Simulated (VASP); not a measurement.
A run of VASP 6.6.1:

INCAR

```
PREC = Accurate
ENCUT = 600
EDIFF = 1E-6
ISMEAR = 0
SIGMA = 0.1
LREAL = False
LASPH = True
NELM = 200
ALGO = Normal
ISIF = 2
LWAVE = False
LCHARG = False
ISPIN = 2
MAGMOM = 0 0 0 1
LORBIT = 11
GGA = PE
NBANDS = 34
GGA_COMPAT = False
```

File KPOINTS:

```
Automatic mesh
0
Gamma
  6 6 6
```

POSCAR

```
In2GaN
1.0
    5.4889846422      0.0000000000      0.0000000000
   -2.7444923211      4.7536001411      0.0000000000
    0.0000000000      0.0000000000      3.5909144528
In Ga N
2 1 1
Direct
    0.3333333333      0.6666666667      0.0000000000
    0.6666666667      0.3333333333      0.0000000000
    0.0000000000      0.0000000000      0.5000000000
    0.0000000000      0.0000000000      0.0000000000
```

Potentials or basis: VASP PAW PBE potentials, release 64 (In_d, Ga_d, N).

The run is started by

```bash
$ cat potpaw_PBE.64/In_d/POTCAR potpaw_PBE.64/Ga_d/POTCAR potpaw_PBE.64/N/POTCAR > POTCAR
$ mpirun -np 1 vasp_std > vasp.out
```

Hardware: 1 thread of Oxide Virtual Turin-like Processor (shared host).

Task: Estimate the wall time of this run.

Result: Wall time 4.1 min on 1 thread of Oxide Virtual Turin-like Processor, with other jobs on the host, peak memory 0.37 GiB. Counts: scf iterations 15, k points 28.
